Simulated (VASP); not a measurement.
# C (R-3m) in VASP: further runs

C is run at these levels: PBE; tasks: single point.

All numbers are computed with VASP 6.6.1; they aren't measurements. Logs are shortened: lines on timing, memory, paths and dates and some standing lists are left out, and cuts for length are marked.

## Step 1: The cell of the first run

Symmetry: R-3m, No. 166, trigonal system. Conventional cell: a = 2.516 Å, b = 2.516 Å, c = 26.250 Å, α = 90.00°, β = 90.00°, γ = 120.00°. C (site symmetry 3m) has 3 C at 1.45 Å within 1.9 Å. C (site symmetry 3m) has 3 C at 1.45 Å within 1.9 Å.

## Step 2: Single point, PBE (biaxial strain in the a-b plane: +2.0 %, then relaxed in part)

File INCAR:

```
ALGO     = Normal         # electronic algorithm
EDIFF    = 1E-7           # SCF threshold, eV
ENCUT    = 520            # plane-wave cutoff, eV
GGA      = PE             # functional
ISIF     = 2              # what is computed and relaxed
ISMEAR   = 0              # smearing method
LASPH    = True           # aspherical terms in the spheres
LCHARG   = True           # write CHGCAR
LELF     = True           # ELF
LREAL    = False          # projectors in reciprocal space
LVHAR    = True         
LWAVE    = False          # write WAVECAR
NBANDS   = 36             # bands
NELM     = 60             # most SCF steps
PREC     = Accurate       # precision mode
SIGMA    = 0.01           # smearing width, eV
```

File KPOINTS:

```
k-points
0
Gamma
  18 18 2
```

File POSCAR:

```
C
1.0
    2.5158465834      0.0000000000      0.0000000000
   -1.2579232917      2.1787870533      0.0000000000
    0.0000000000      0.0000000000     26.2498196501
C
12
Direct
    0.0000000000      0.0000000000      0.9175579045
    0.3333333333      0.6666666667      0.9175563333
    0.0000000000      0.0000000000      0.7491103334
    0.3333333333      0.6666666667      0.7491087622
    0.6666666667      0.3333333333      0.2508912378
    0.0000000000      0.0000000000      0.2508896666
    0.6666666667      0.3333333333      0.0824436667
    0.0000000000      0.0000000000      0.0824420955
    0.3333333333      0.6666666667      0.5842245711
    0.6666666667      0.3333333333      0.5842229999
    0.3333333333      0.6666666667      0.4157770001
    0.6666666667      0.3333333333      0.4157754289
```

Potentials or basis: VASP PAW PBE potentials, release 64 (C).

Launch:

```console
> cat potpaw_PBE.64/C/POTCAR > POTCAR
> mpirun -np 1 vasp_std > vasp.out
```

OUTCAR:

```text
EDIFF = 1E-7
   ENCUT = 520
   GGA = PE
   ISIF = 2
   ISMEAR = 0
   LASPH = True
   LREAL = False
   NELM = 60
   PREC = Accurate

 ion  position               nearest neighbor table
   1  0.000  0.000  0.918-   2 1.45   2 1.45   2 1.45
   2  0.333  0.667  0.918-   1 1.45   1 1.45   1 1.45
   3  0.000  0.000  0.749-   4 1.45   4 1.45   4 1.45
   4  0.333  0.667  0.749-   3 1.45   3 1.45   3 1.45
   5  0.667  0.333  0.251-   6 1.45   6 1.45   6 1.45
   6  0.000  0.000  0.251-   5 1.45   5 1.45   5 1.45
   7  0.667  0.333  0.082-   8 1.45   8 1.45   8 1.45
   8  0.000  0.000  0.082-   7 1.45   7 1.45   7 1.45
   9  0.333  0.667  0.584-  10 1.45  10 1.45  10 1.45
  10  0.667  0.333  0.584-   9 1.45   9 1.45   9 1.45
  11  0.333  0.667  0.416-  12 1.45  12 1.45  12 1.45
  12  0.667  0.333  0.416-  11 1.45  11 1.45  11 1.45

  LATTYP: Found a hexagonal cell.
 ALAT       =     2.5158465834
 C/A-ratio  =    10.4337918788

  Lattice vectors:

 A1 = (   2.5158465834,   0.0000000000,   0.0000000000)
 A2 = (  -1.2579232917,   2.1787870533,   0.0000000000)
 A3 = (   0.0000000000,   0.0000000000,  26.2498196501)

Analysis of symmetry for initial positions (statically):
=====================================================================
 Subroutine PRICEL returns following result:

  LATTYP: Found a trigonal (rhomboedric) cell.
 ALAT       =     8.8696829708
 COS(alpha) =     0.9597725857

  Lattice vectors:

 A1 = (   1.2579232916,  -0.7262623510,  -8.7499398851)
 A2 = (  -1.2579232914,  -0.7262623512,  -8.7499398799)
 A3 = (  -0.0000000001,   1.4525247023,  -8.7499398851)

   3 primitive cells build up your supercell.

 Routine SETGRP: Setting up the symmetry group for a
 hexagonal supercell.

 Subroutine GETGRP returns: Found 12 space group operations
 (whereof 12 operations were pure point group operations)
 out of a pool of 24 trial point group operations.

The static configuration has the point symmetry D_3d.

Analysis of symmetry for dynamics (positions and initial velocities):
=====================================================================
 Subroutine PRICEL returns following result:

  LATTYP: Found a trigonal (rhomboedric) cell.
 ALAT       =     8.8696829708
 COS(alpha) =     0.9597725857

  Lattice vectors:

 A1 = (   1.2579232916,  -0.7262623510,  -8.7499398851)
 A2 = (  -1.2579232914,  -0.7262623512,  -8.7499398799)
 A3 = (  -0.0000000001,   1.4525247023,  -8.7499398851)

   3 primitive cells build up your supercell.

 Routine SETGRP: Setting up the symmetry group for a
 hexagonal supercell.

 Subroutine GETGRP returns: Found 12 space group operations
 (whereof 12 operations were pure point group operations)
 out of a pool of 24 trial point group operations.

The dynamic configuration has the point symmetry D_3d.

 Subroutine INISYM returns: Found 12 space group operations
 (whereof 12 operations are pure point group operations),
 and found     3 'primitive' translations

----------------------------------------------------------------------------------------

                                     Primitive cell

  volume of cell :      47.9627

  direct lattice vectors                    reciprocal lattice vectors
     1.257923292 -0.726262351 -8.749939885     0.397480517 -0.229485483 -0.038095500
    -1.257923291 -0.726262351 -8.749939880    -0.397480517 -0.229485483 -0.038095500
    -0.000000000  1.452524702 -8.749939885    -0.000000000  0.458970967 -0.038095500

  length of vectors
     8.869682971  8.869682966  8.869682971     0.460549254  0.460549254  0.460549254

  position of ions in fractional coordinates (direct lattice)
     0.082442095  0.082442095  0.082442095
     0.749110333  0.749110333  0.749110333
     0.250889667  0.250889667  0.250889667
     0.917557905  0.917557905  0.917557905

  ion indices of the primitive-cell ions
   primitive index   ion index
                 1           1
                 2           6
                 3           3
                 4           8

----------------------------------------------------------------------------------------

 KPOINTS: k-points

Automatic generation of k-mesh.
 Grid dimensions read from file:
 generate k-points for:   18   18    2

 Generating k-lattice:

  Cartesian coordinates                     Fractional coordinates (reciprocal lattice)
     0.022082251  0.012749194  0.000000000     0.055555556  0.000000000  0.000000000
     0.000000000  0.025498387  0.000000000     0.000000000  0.055555556  0.000000000
     0.000000000  0.000000000  0.019047750     0.000000000  0.000000000  0.500000000

  Length of vectors
     0.025498387  0.025498387  0.019047750

  Shift w.r.t. Gamma in fractional coordinates (k-lattice)
     0.000000000  0.000000000  0.000000000

 Subroutine IBZKPT returns following result:
 ===========================================

 Found     74 irreducible k-points:

 Following reciprocal coordinates:
            Coordinates               Weight
  0.000000  0.000000  0.000000      1.000000
  0.055556  0.000000  0.000000      6.000000
  0.111111  0.000000  0.000000      6.000000
  0.166667 -0.000000  0.000000      6.000000
  0.222222 -0.000000  0.000000      6.000000
  0.277778 -0.000000  0.000000      6.000000
[... 16 lines left out ...]
  0.333333  0.111111  0.000000     12.000000
  0.388889  0.111111  0.000000     12.000000
 [... further k-points ...]
   k-points           NKPTS =     74   k-points in BZ     NKDIM =     74   number of bands    NBANDS=     36
   number of dos      NEDOS =    301   number of ions     NIONS =     12
   total plane-waves  NPLWV =  78400
   dimension x,y,z NGX =    20 NGY =   20 NGZ =  196
   dimension x,y,z NGXF=    40 NGYF=   40 NGZF=  392
   ions per type =              12
   NGX,Y,Z   is equivalent  to a cutoff of  13.22, 13.22, 12.41 a.u.
   NGXF,Y,Z  is equivalent  to a cutoff of  26.43, 26.43, 24.83 a.u.
 SYSTEM =  unknown system
   PREC   = accura    normal or accurate (medium, high low for compatibility)
   ISTART =      0    job   : 0-new  1-cont  2-samecut
   ICHARG =      2    charge: 1-file 2-atom 10-const
   ISPIN  =      1    spin polarized calculation?
   LNONCOLLINEAR =      F non collinear calculations
   LSORBIT =      F    spin-orbit coupling
   LASPH  =      T    aspherical Exc in radial PAW
   ENCUT  =  520.0 eV  38.22 Ry    6.18 a.u.   4.68  4.68 48.81*2*pi/ulx,y,z
   NELM   =     60;   NELMIN=  2; NELMDL= -5     # of ELM steps
   EDIFF  = 0.1E-06   stopping-criterion for ELM
   LREAL  =      F    real-space projection
   EDIFFG = 0.1E-05   stopping-criterion for IOM
   NSW    =      0    number of steps for IOM
   IBRION =     -1    ionic relax: 0-MD 1-quasi-New 2-CG
   NFREE  =      0    steps in history (QN), initial steepest desc. (CG)
   ISIF   =      2    stress and relaxation
   ISYM   =      2    0-nonsym 1-usesym 2-fastsym
   POTIM  = 0.5000    time-step for ionic-motion
   TEBEG  =    0.0;   TEEND  =   0.0 temperature during run
   PSTRESS=    0.0 pullay stress
   NELECT =      48.0000    total number of electrons
   NUPDOWN=      -1.0000    fix difference up-down
   EMIN   =  10.00;   EMAX   =-10.00  energy-range for DOS
   EFERMI =   0.00;   METHOD = LEGACY
   ISMEAR =     0;   SIGMA  =   0.01  broadening in eV -4-tet -1-fermi 0-gaus
   EFERMI_NEDOS =   21; number of points for ismear=-14 and -15
   IALGO  =     38    algorithm
   IMIX   =      4    mixing-type and parameters
     AMIX     =   0.40;   BMIX     =  1.00
     AMIX_MAG =   1.60;   BMIX_MAG =  1.00
  volume/ion in A,a.u.               =      11.99        80.92
  Fermi-wavevector in a.u.,A,eV,Ry     =   1.135395  2.145585 17.539554  1.289121
  Thomas-Fermi vector in A             =   2.272099
   LORBIT       =      0    0 simple, 1 ext, 2 COOP (PROOUT), +10 PAW based schemes
   GGA     = PE    functional components
   LHFCALC =     F    Hartree Fock is set to
   AEXX    =    0.0000 exact exchange contribution
   IVDW    =     0    specifies the selected vdW correction
   LEPSILON=     F    determine dielectric tensor
   LRPA    =     F    only Hartree local field effects (RPA)
 non-spin polarized calculation
 Gauss-broadening in eV      SIGMA  =   0.01
  energy-cutoff  :      520.00
  volume of cell :      143.89
 maximum number of plane-waves:      3913
 NGX is ok and might be reduce to    20

 number of electron      48.0000001 magnetization

 Free energy of the ion-electron system (eV)
  ---------------------------------------------------
  ext. energy  EPLUGINS =         0.00000000
  ---------------------------------------------------
  free energy    TOTEN  =      -110.42141090 eV

  energy without entropy =     -110.42141086  energy(sigma->0) =     -110.42141088

 E-fermi :   2.3049     XC(G=0):  -8.4669

 val. band max:        2.2754569810   @ k =   0.3333   0.3333   0.5000
 cond. band min:       2.3343107565   @ k =   0.3333   0.3333   0.0000
 fundamental gap:      0.0588537755
 Fermi energy:         2.3048841286

 k-point     1 :       0.0000    0.0000    0.0000
  band No.  band energies     occupation
      1     -16.7525      2.00000
      2     -16.7455      2.00000
      3     -16.7455      2.00000
      4     -16.7306      2.00000
      5     -16.7306      2.00000
      6     -16.7234      2.00000
[... 28 lines left out ...]
     35      10.2302      0.00000
     36      10.2311      0.00000

 k-point     2 :       0.0556    0.0000    0.0000
  band No.  band energies     occupation
      1     -16.6821      2.00000
      2     -16.6750      2.00000
      3     -16.6750      2.00000
      4     -16.6603      2.00000
      5     -16.6603      2.00000
      6     -16.6531      2.00000
[... 28 lines left out ...]
     35      10.2827      0.00000
     36      10.3590      0.00000
[... 817 lines left out ...]
     35      10.4624      0.00000
     36      10.4722      0.00000

 k-point    24 :       0.3889    0.1111    0.0000
  band No.  band energies     occupation
      1     -12.2548      2.00000
      2     -12.2503      2.00000
      3     -12.2499      2.00000
      4     -12.2410      2.00000
      5     -12.2406      2.00000
      6     -12.2361      2.00000
[... 28 lines left out ...]
     35      10.3503      0.00000
     36      10.3647      0.00000

 [... further k-points ...]
[... 5 lines left out ...]
  --------------------------------------------------------------------------------------
  -------------------------------------------------------------------------------------
  Total      -15.0364200    -15.0364200     -0.0401894      0.0000000      0.0000000      0.0000000
  in kB     -167.4286463   -167.4286463     -0.4475035      0.0000000      0.0000000      0.0000000
  external PRESSURE =    -111.7682654 kB  Pullay stress =       0.0000000 kB

 VOLUME and BASIS-vectors are now :
 -----------------------------------------------------------------------------
  energy-cutoff  :      520.00
  volume of cell :      143.89
      direct lattice vectors                 reciprocal lattice vectors
     2.515846583  0.000000000  0.000000000     0.397480517  0.229485483  0.000000000
    -1.257923292  2.178787053  0.000000000     0.000000000  0.458970967  0.000000000
     0.000000000  0.000000000 26.249819650     0.000000000  0.000000000  0.038095500

 POSITION                                       TOTAL-FORCE (eV/Angst)
 -----------------------------------------------------------------------------------
      0.00000      0.00000     24.08573         0.000000     -0.000000     -0.000034
     -0.00000      1.45252     24.08569         0.000000     -0.000000     -0.000044
      0.00000      0.00000     19.66401        -0.000000      0.000000      0.000044
     -0.00000      1.45252     19.66397        -0.000000     -0.000000      0.000034
      1.25792      0.72626      6.58585         0.000000     -0.000000     -0.000034
      0.00000      0.00000      6.58581         0.000000     -0.000000     -0.000044
      1.25792      0.72626      2.16413        -0.000000      0.000000      0.000044
      0.00000      0.00000      2.16409        -0.000000      0.000000      0.000034
     -0.00000      1.45252     15.33579         0.000000     -0.000000     -0.000034
      1.25792      0.72626     15.33575         0.000000     -0.000000     -0.000044
     -0.00000      1.45252     10.91407        -0.000000      0.000000      0.000044
      1.25792      0.72626     10.91403        -0.000000      0.000000      0.000034
 -----------------------------------------------------------------------------------
    total drift:                                0.000000      0.000000      0.000000

  FREE ENERGIE OF THE ION-ELECTRON SYSTEM (eV)
  ---------------------------------------------------
  free  energy   TOTEN  =      -110.4214109011 eV

  energy  without entropy=     -110.4214108649  energy(sigma->0) =     -110.42141088
```

Run time: 5.6 min. Hardware: 1 thread of Intel Xeon Platinum 8559C (Emerald Rapids), shared host; peak memory 0.4 GiB.

What came out:

| Quantity | Value |
| --- | --- |
| Free energy | -110.4214 eV |
| Pressure | -11.2 GPa |

Caveat: the cell differs from its parent crystal (biaxial strain in the a-b plane: +2.0 %, then relaxed in part); the stress differs along the axes, from -17 to -0 GPa; this functional lacks dispersion, which binds layers or chains, so the pressure and a relaxed spacing across them are unreliable.

## Step 3: Single point, PBE (biaxial strain in the a-b plane: +3.0 %, then relaxed in part)

File INCAR:

```
SYSTEM = C
PREC     = Accurate       ! precision mode
ENCUT    = 520            ! plane-wave cutoff, eV
EDIFF    = 1E-7           ! SCF threshold, eV
ISMEAR   = 0              ! smearing method
SIGMA    = 0.01           ! smearing width, eV
LREAL    = .FALSE.        ! projectors in reciprocal space
LASPH    = .TRUE.         ! aspherical terms in the spheres
NELM     = 60             ! most SCF steps
ALGO     = Normal         ! electronic algorithm
ISIF     = 2              ! what is computed and relaxed
LWAVE    = .FALSE.        ! write WAVECAR
LCHARG   = .TRUE.         ! write CHGCAR
GGA      = PE             ! functional
LELF     = .TRUE.         ! ELF
LVHAR    = .TRUE.       
NBANDS   = 36             ! bands
```

File KPOINTS:

```
Automatic mesh
0
G
  18 18 2
  0 0 0
```

File POSCAR:

```
C
1.0
    2.5405117460      0.0000000000      0.0000000000
   -1.2702558730      2.2001477107      0.0000000000
    0.0000000000      0.0000000000     26.2786677805
C
12
Direct
    0.0000000000      0.0000000000      0.9176517057
    0.3333333333      0.6666666667      0.9176514292
    0.0000000000      0.0000000000      0.7490152374
    0.3333333333      0.6666666667      0.7490149610
    0.6666666667      0.3333333333      0.2509850390
    0.0000000000      0.0000000000      0.2509847626
    0.6666666667      0.3333333333      0.0823485708
    0.0000000000      0.0000000000      0.0823482943
    0.3333333333      0.6666666667      0.5843183723
    0.6666666667      0.3333333333      0.5843180959
    0.3333333333      0.6666666667      0.4156819041
    0.6666666667      0.3333333333      0.4156816277
```

Potentials or basis: VASP PAW PBE potentials, release 64 (C).

Launch:

```console
> cat potpaw_PBE.64/C/POTCAR > POTCAR
> mpirun -np 1 vasp_std > vasp.out
```

It took 5.5 min on 1 thread of Intel Xeon Platinum 8559C (Emerald Rapids), shared host; peak memory 0.41 GiB.

The run converged. Its results:

```yaml
Free_energy: -110.0599 eV
Pressure: -16.1 GPa
```

Stress tensor (GPa, compression positive):
```
-24.15   0.00   0.00
  0.00 -24.15   0.00
  0.00   0.00  -0.04
```

Caveat: the cell differs from its parent crystal (biaxial strain in the a-b plane: +3.0 %, then relaxed in part); the stress differs along the axes, from -24 to -0 GPa; this functional lacks dispersion, which binds layers or chains, so the pressure and a relaxed spacing across them are unreliable.
